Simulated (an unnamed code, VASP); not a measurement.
## WS2 in VASP and in the unnamed code

```xyz
6
Lattice="3.0967 0.0000 0.0000 -1.5484 2.6818 0.0000 0.0000 0.0000 21.4090" Properties=species:S:1:pos:R:3 pbc="T T T"
W     0.0000    1.7879   13.5855
W     1.5484    0.8939    7.8236
S     0.0000    1.7879    6.4006
S     1.5484    0.8939   12.1614
S     0.0000    1.7879    9.2477
S     1.5484    0.8939   15.0085
```

Alike in both runs: task single point; functional PBEsol; k mesh 12 × 12 × 2; occupations gaussian, width 0.05 eV; no spin polarisation.

```csv
,VASP,unnamed code
version,VASP 6.6.1,unnamed code
potentials or method,"VASP PAW PBE potentials, release 64 (W_sv, S)","scalar-relativistic, plane waves, PAW"
plane-wave cutoff (eV),520,420
valence electrons in the cell,52,52
```

```tsv
	VASP	unnamed code	unnamed code less VASP
gap on the k mesh at the Fermi level (eV)	0.42	0.39	-0.026
least direct gap on the mesh (eV)	1.62	1.61	-0.005
rms of the force components (eV/Å)	1.929	1.919	-0.0096
```

VASP's potentials were made for PBE, not for PBEsol, and the unnamed code warns of the same on its side. Atom by atom the forces differ by 0.010 eV/Å (rms over components). With one functional, cell and mesh, what is left measures potentials, basis and numerics.

Neither program's run includes spin-orbit coupling.

How long it took:

|  | VASP | unnamed code |
| --- | --- | --- |
| wall time | not given | 16 s |
| run on | 1 core | 2 threads |
| processor | AMD EPYC 9R45 (Zen 5) | Arm Neoverse N1 |
| launch command | `mpirun -np 1 vasp_std > vasp.out` | `dft run input.yaml --threads 2 --pin off --max-ram 4096MiB --backend cpu --events-out ev --progress --plain --runs-dir out` |

Each run was timed once on a shared host, so it is rough. A time includes anything else that the run computed. The unnamed code was a development build. These times show the scale of the cost.
